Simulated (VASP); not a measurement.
# GaSb: single point with LDA

The system is GaSb.

```xyz
2
Lattice="0.0000 2.9939 2.9939 2.9939 0.0000 2.9939 2.9939 2.9939 0.0000" Properties=species:S:1:pos:R:3 pbc="T T T"
Ga    0.0000    0.0000    0.0000
Sb    1.4970    1.4970    1.4970
```

```json
{"Program": "VASP 6.6.1", "Task": "single point", "Functional": "LDA", "Potentials or basis": "VASP PAW LDA potentials, release 64 (Ga_d, Sb)", "Cutoff": "500 eV", "k mesh": "12 × 12 × 12", "Occupations": "gaussian, width 0.1 eV", "Spin": "no spin polarisation", "Dipole correction": "no", "Further INCAR settings": "ALGO = Normal; EDIFF = 1e-06; NBANDS = 16"}
```

```json
{
 "Pressure": "2.0 GPa",
 "Band gap on the k mesh": "0.34 eV"
}
```

Levels at points of the mesh, in eV from the valence-band top:
```csv
k point,band 6,band 7,band 8,band 9,band 10,band 11,band 12,band 13
"(0.00, 0.00, 0.00)",-11.98,0.00,0.00,0.00,0.34,2.73,2.73,2.73
"(0.50, 0.00, 0.00)",-10.19,-6.74,-1.26,-1.26,0.44,3.71,3.71,6.27
"(0.50, 0.50, 0.00)",-9.27,-7.16,-2.81,-2.81,0.76,1.04,9.00,9.00
```

Wall time 44 s on 1 thread of Intel Xeon 8481C, on a shared host, peak memory 0.19 GiB.

Caveat: semilocal functionals underestimate gaps, and a narrow one can read as zero; spin-orbit coupling is left out, which moves the levels of the heavy elements. A k mesh can miss the band edges.
